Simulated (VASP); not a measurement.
MoSeS: single point with PBEsol+D4

The system is MoSeS, a slab with vacuum.

```
S Mo Se
1.0
     3.18543    0.00000    0.00000
    -1.59271    2.75866    0.00000
     0.00000    0.00000   25.98000
S Mo Se
1 1 1
Cartesian
  1.5927 0.9196 7.7035
  0.0000 1.8391 9.2316
  1.5927 0.9196 10.9297
```

- Program: VASP 6.6.1
- Task: single point
- Functional: PBEsol
- Dispersion: D4
- Potentials or basis: VASP PAW PBE potentials, release 64 (S, Mo_sv, Se)
- Cutoff: 400 eV
- k mesh: 12 × 12 × 1
- Occupations: gaussian, width 0.04 eV
- Spin: no spin polarisation
- Dipole correction: yes
- Further INCAR settings: ALGO = Normal; EDIFF = 1e-06; NBANDS = 20; NELMDL = -8

```yaml
Largest_force: 0.098 eV/Å
Band_gap_on_the_k_mesh: 1.74 eV (least direct gap 1.76 eV)
Dispersion_energy_per_atom: -0.180 eV
```

Forces on the atoms (eV/Å):
```
S    0.000  0.000 -0.008
Mo   0.000  0.000 -0.090
Se   0.000  0.000  0.098
```

Levels at points of the mesh, in eV from the valence-band top:
```tsv
k point	band 11	band 12	band 13	band 14	band 15	band 16
(0.00, 0.00, 0.00)	-1.13	-1.13	-0.13	3.00	3.00	3.38
(0.50, 0.00, 0.00)	-1.97	-0.67	-0.63	2.30	2.69	3.82
```

Wall time 3.5 min on 1 thread of AMD EPYC 7R13 (shared host), peak memory 0.29 GiB.

Caveat: the PAW data sets were made with another functional, which shifts forces and pressure a little.
